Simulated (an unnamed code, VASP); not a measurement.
## SiS2: VASP beside the unnamed code

Contents of POSCAR:

```
SiS2
1.0
    1.6979603040      0.9803178386      6.0099436710
   -1.6979603040      0.9803178386      6.0099436710
    0.0000000000     -1.9606356771      6.0099436710
Si S
1 2
Direct
   -0.0000132177     -0.0000132177     -0.0000132177
    0.4141211953      0.4141211953      0.4141211953
    0.2525586891      0.2525586891      0.2525586891
```

INCAR.step1

```
ALGO     = Normal         # electronic algorithm
EDIFF    = 1E-4           # SCF threshold, eV
ENCUT    = 520            # plane-wave cutoff, eV
GGA      = PE             # functional
ISMEAR   = 0              # smearing method
LASPH    = True           # aspherical terms in the spheres
LCHARG   = False          # write CHGCAR
LREAL    = False          # projectors in reciprocal space
LWAVE    = True           # write WAVECAR
NBANDS   = 15             # bands
NELM     = 100            # most SCF steps
PREC     = Accurate       # precision mode
SIGMA    = 0.01           # smearing width, eV
```

Contents of INCAR.step2:

```
ALGO     = Normal         # electronic algorithm
EDIFF    = 1E-6           # SCF threshold, eV
ENCUT    = 520            # plane-wave cutoff, eV
ISIF     = 2              # what is computed and relaxed
ISMEAR   = 0              # smearing method
ISTART   = 1            
LASPH    = True           # aspherical terms in the spheres
LCHARG   = False          # write CHGCAR
LMIXTAU  = True         
LREAL    = False          # projectors in reciprocal space
LWAVE    = False          # write WAVECAR
METAGGA  = R2SCAN         # meta-GGA
NBANDS   = 15             # bands
NELM     = 100            # most SCF steps
PREC     = Accurate       # precision mode
SIGMA    = 0.01           # smearing width, eV
```

KPOINTS

```
k-points
0
Gamma
  10 10 10
```

Input for the unnamed code:

```yaml
crystal:
  lattice:
    - [1.697960304, 0.9803178386, 6.009943671]
    - [-1.697960304, 0.9803178386, 6.009943671]
    - [0.0, -1.9606356771, 6.009943671]
  atoms:
    - { symbol: Si, position: [-1.32177e-05, -1.32177e-05, -1.32177e-05] }
    - { symbol: S, position: [0.4141211953, 0.4141211953, 0.4141211953] }
    - { symbol: S, position: [0.2525586891, 0.2525586891, 0.2525586891] }
kpoints:
  mp_grid: { grid: [10, 10, 10] }
  band_path:
    path:
      - [0.0, 0.0, 0.0]
      - [-0.5, -0.5, -0.5]
      - [-0.5, -0.1826791076, -0.8173208924]
      - [-0.1826791076, 0.1826791076, -0.5]
      - [0.0, 0.0, -0.5]
      - [0.0, 0.3413395538, -0.3413395538]
      - [-0.3413395538, 0.0, -0.6586604462]
      - [-0.5, 0.0, -0.5]
      - [0.2, 0.2, -0.3]
    npoints: 1
hamiltonian:
  xc: r2scan
scf:
  occupations: { method: fixed }
  n_extra_bands: 4
output:
  forces: true
  stress: true
  eigenvalues: true
```

Change from the starting cell: biaxial_xy strain +5.2%.

Alike in both runs: task single point; functional r2SCAN; k mesh 10 × 10 × 10; no spin polarisation.

|  | VASP | unnamed code |
| --- | --- | --- |
| version | VASP 6.6.1 | unnamed code |
| potentials or method | VASP PAW PBE potentials, release 64 (Si, S) | plane waves, PAW |
| plane-wave cutoff (eV) | 520 | 500 |
| occupations | gaussian, width 0.01 eV | fixed |
| valence electrons in the cell | 16 | 16 |

|  | VASP | unnamed code | unnamed code less VASP |
| --- | --- | --- | --- |
| gap on the k mesh at the Fermi level (eV) | 0.45 | 0.44 | -0.006 |
| pressure (GPa) | -7.6 | -7.4 | +0.19 |
| traceless stress, the component that is largest in VASP (GPa) | 7.28 | 7.36 | +0.078 |
| rms of the force components (eV/Å) | 0.039 | 0.026 | -0.0132 |

VASP's potentials were made for PBE, not for r2SCAN. Atom by atom the forces differ by 0.013 eV/Å (rms over components).
